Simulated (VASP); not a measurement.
Write the native input for VASP 6.6.1 that does the following.

```
Task                   : single point
Functional             : PBE
Potentials or basis    : VASP PAW PBE potentials, release 64 (W_sv, Si)
Cutoff                 : 500 eV
k mesh                 : 10 × 10 × 8
Occupations            : fermi-dirac, width 0.1 eV
Spin                   : no spin polarisation
Dipole correction      : no
Further INCAR settings : ALGO = Normal; EDIFF = 1e-06; NBANDS = 18
```

The structure of Si2W (AlB2 type) lies in POSCAR:

```
Si2W
1.0
    3.9756512709      0.0000000000      0.0000000000
   -1.9878256354      3.4430149972      0.0000000000
    0.0000000000      0.0000000000      2.4815531290
W Si
1 2
Direct
    0.0000000000      0.0000000000      0.0000000000
    0.3333333333      0.6666666667      0.5000000000
    0.6666666667      0.3333333333      0.5000000000
```

One way to write it, as run:

INCAR

```
SYSTEM = Si2W
PREC = Accurate
ENCUT = 500
EDIFF = 1E-6
ISMEAR = -1
SIGMA = 0.1
LREAL = .False.
LASPH = .True.
NELM = 120
ALGO = Normal
ISIF = 2
LWAVE = .False.
LCHARG = .False.
GGA = PE
NBANDS = 18
GGA_COMPAT = .False.
```

KPOINTS

```
Automatic mesh
0
Gamma
  10 10 8
  0 0 0
```

Potentials or basis: VASP PAW PBE potentials, release 64 (W_sv, Si).

The run is started by

```bash
$ cat potpaw_PBE.64/W_sv/POTCAR potpaw_PBE.64/Si/POTCAR > POTCAR
$ mpirun -np 1 vasp_std > vasp.out
```

It gave:

```yaml
Pressure: 64.8 GPa
Band_gap_on_the_k_mesh: zero (bands 11 and 12 overlap by 3.91 eV)
```

Caveat: the cell stands under pressure; spin-orbit coupling is left out, which moves the levels of the heavy elements.

Wall time 32 s on 1 thread of Intel(R) Xeon(R) Processor (Emerald Rapids), on a shared host, peak memory 0.17 GiB.
